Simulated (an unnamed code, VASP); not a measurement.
One calculation of Cs2Br, two programs

File INCAR:

```
SYSTEM = Cs2Br
  PREC = Accurate
  ENCUT = 600
  EDIFF = 1E-7
  ISMEAR = 0
  SIGMA = 0.1
  LREAL = .False.
  LASPH = .True.
  NELM = 100
  ALGO = Normal
  ISIF = 3
  LWAVE = .False.
  LCHARG = .False.
  GGA = PE
  IBRION = 2
  NSW = 100
  EDIFFG = -0.01
```

Contents of KPOINTS:

```
Automatic mesh
0
Gamma
  10 10 10
  0 0 0
```

File POSCAR:

```
Cs2Br
1.0
    0.0000000000      4.5464872810      4.5464872810
    4.5464872810      0.0000000000      4.5464872810
    4.5464872810      4.5464872810      0.0000000000
Cs Br
2 1
Direct
    0.7500000000      0.7500000000      0.7500000000
    0.2500000000      0.2500000000      0.2500000000
    0.0000000000      0.0000000000      0.0000000000
```

Input for the unnamed code:

```yaml
crystal:
  lattice:
    - [0.0, 4.546487281, 4.546487281]
    - [4.546487281, 0.0, 4.546487281]
    - [4.546487281, 4.546487281, 0.0]
  atoms:
    - { symbol: Cs, position: [0.75, 0.75, 0.75] }
    - { symbol: Cs, position: [0.25, 0.25, 0.25] }
    - { symbol: Br, position: [0.0, 0.0, 0.0] }
basis:
  ecutwfc: 420
kpoints:
  mp_grid: { grid: [10, 10, 10] }
hamiltonian:
  xc: pbe
scf:
  occupations: { method: gaussian, width: 0.1 }
output:
  forces: true
  stress: true
  eigenvalues: true
relax:
  adjacent_minimum: "off"
  f_tol: 0.01
  max_steps: 80
  cell: { stress_tol: 0.05 }
```

Change from the starting cell: ordered vacancies on the anion sites of caesium chloride (Fm-3m, No. 225).

Alike in both runs: task relaxation of cell and atoms; functional PBE; k mesh 10 × 10 × 10; occupations gaussian, width 0.1 eV; no spin polarisation.

|  | VASP | unnamed code |
| --- | --- | --- |
| version | VASP 6.6.1 | unnamed code |
| potentials or method | VASP PAW PBE potentials, release 64 (Cs_sv, Br) | scalar-relativistic, plane waves, PAW |
| plane-wave cutoff (eV) | 600 | 420 |
| valence electrons in the cell | 25 | 25 |

|  | VASP | unnamed code | unnamed code less VASP |
| --- | --- | --- | --- |
| gap on the k mesh at the Fermi level, each at its own relaxed structure (eV) | none | none | - |
| relaxed volume (Å³/atom) | 63.15 | 62.65 | -0.503 |
| relaxed length of the cell vector where the two differ most in proportion (Å) | 6.447 | 6.430 | -0.0171 |

A gap of «none» marks a metal or a gap that the smearing closes.

Spin-orbit coupling is off throughout.

Run times:

|  | unnamed code | VASP |
| --- | --- | --- |
| wall time | 17 s | not given |
| run on | 1 thread | 1 core |
| processor | Arm Neoverse V2 | AMD EPYC 9R45 (Zen 5) |
| launch command | `dft run input.yaml --threads 1 --pin off --max-ram 2048MiB --backend cpu --events-out ev --progress --plain --runs-dir out` | `mpirun -np 1 vasp_std > vasp.out` |

Each run was timed once on a shared host, so it is rough. The unnamed code's time covers its whole relaxation, of 2 steps. The unnamed code was a development build. These times show the scale of the cost.
